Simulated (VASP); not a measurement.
The system is Ge.

```xyz
2
Lattice="1.4881 -2.5947 0.0000 1.4881 2.5947 0.0000 0.0000 0.0000 4.7276" Properties=species:S:1:pos:R:3 pbc="T T T"
Ge    1.4881   -0.8643    1.1819
Ge    1.4881    0.8643    3.5457
```

This isn't the form of Ge at room conditions, which is diamond.

Base run:

* Program: VASP 6.6.1
* Functional: r2SCAN
* Potentials or basis: VASP PAW PBE potentials, release 64 (Ge_d)
* Cutoff: 550 eV
* k mesh: 7 × 7 × 4
* Occupations: gaussian, width 0.05 eV
* Spin: no spin polarisation

Its results: band gap on the k mesh zero (bands 14 and 15 overlap by 8.87 eV); pressure 3.4 GPa; largest force 0.009 eV/Å.

The run is repeated on the same cell with these changes: k mesh from 7 × 7 × 4 to 5 × 5 × 3. What comes out?

Band gap on the k mesh zero (bands 14 and 15 overlap by 8.23 eV); pressure 2.4 GPa; largest force 0.018 eV/Å.

Caveats: some runs use coarse meshes; the PAW data sets were made with another functional, which shifts forces and pressure a little; the cell stands under pressure (at least some runs).

Timing: of two timed runs behind this (r2SCAN single point; inputs of 2 atoms), the shorter took 46 s of wall time and the longer 91 s, on one MPI rank of Intel Xeon 8481C. Launch command: `mpirun -np 1 vasp_std > vasp.out`. The hosts were shared with other jobs, which can slow a run.
